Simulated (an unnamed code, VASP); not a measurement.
**One calculation of SrCo3, two programs**

INCAR

```
SYSTEM = SrCo3
ALGO = Normal
EDIFF = 1E-7
ENCUT = 520
GGA = PS
ISIF = 2
ISMEAR = 0
ISPIN = 2
LASPH = .True.
LCHARG = .False.
LMAXMIX = 4
LORBIT = 11
LREAL = .False.
LWAVE = .False.
MAGMOM = 0 1.69 1.69 1.69
NBANDS = 30
NELM = 150
PREC = Accurate
SIGMA = 0.05
```

KPOINTS

```
k-points
0
Gamma
  8 8 8
  0 0 0
```

The input POSCAR:

```
SrCo3
1.0
    3.9471045568      0.0000000000      0.0000000000
    0.0000000000      3.9471045568      0.0000000000
    0.0000000000      0.0000000000      3.9471045568
Sr Co
1 3
Direct
    0.0000000000      0.0000000000      0.0000000000
    0.0000000000      0.5000000000      0.5000000000
    0.5000000000      0.5000000000      0.0000000000
    0.5000000000      0.0000000000      0.5000000000
```

Input for the unnamed code:

```yaml
crystal:
  lattice:
    - [3.9471045568, 0.0, 0.0]
    - [0.0, 3.9471045568, 0.0]
    - [0.0, 0.0, 3.9471045568]
  atoms:
    - { symbol: Sr, position: [0.0, 0.0, 0.0] }
    - { symbol: Co, position: [0.0, 0.5, 0.5], spin: 1.69 }
    - { symbol: Co, position: [0.5, 0.5, 0.0], spin: 1.69 }
    - { symbol: Co, position: [0.5, 0.0, 0.5], spin: 1.69 }
basis:
  ecutwfc: 420
  ecutrho_ratio: 4
kpoints:
  mp_grid: { grid: [8, 8, 8] }
hamiltonian:
  xc: pbesol
scf:
  occupations: { method: gaussian, width: 0.05 }
output:
  forces: true
  stress: true
  eigenvalues: true
  populations: true
magnetization:
  spin_polarized: true
```

Alike in both runs: task single point; functional PBEsol; k mesh 8 × 8 × 8; occupations gaussian, width 0.05 eV; collinear spin.

```csv
,VASP,unnamed code
version,VASP 6.6.1,unnamed code
potentials or method,"VASP PAW PBE potentials, release 64 (Sr_sv, Co)","scalar-relativistic, plane waves, PAW"
plane-wave cutoff (eV),520,420
valence electrons in the cell,37,61
```

|  | VASP | unnamed code | unnamed code less VASP |
| --- | --- | --- | --- |
| gap on the k mesh at the Fermi level (eV) | none | none | - |
| pressure (GPa) | -2.0 | -2.4 | -0.47 |
| net moment per atom (μB) | 1.03 | 1.04 | +0.008 |
| size of the moment on the site where the two differ most (μB) | 1.47 | 1.49 | +0.026 |

VASP's potentials were made for PBE, not for PBEsol. Site moments also hang on the region over which each program counts them. A gap of «none» marks a metal or a gap that the smearing closes. VASP's potentials hold 37 valence electrons a cell and the unnamed code's 61, so a difference there can come from the potentials and not from the codes.
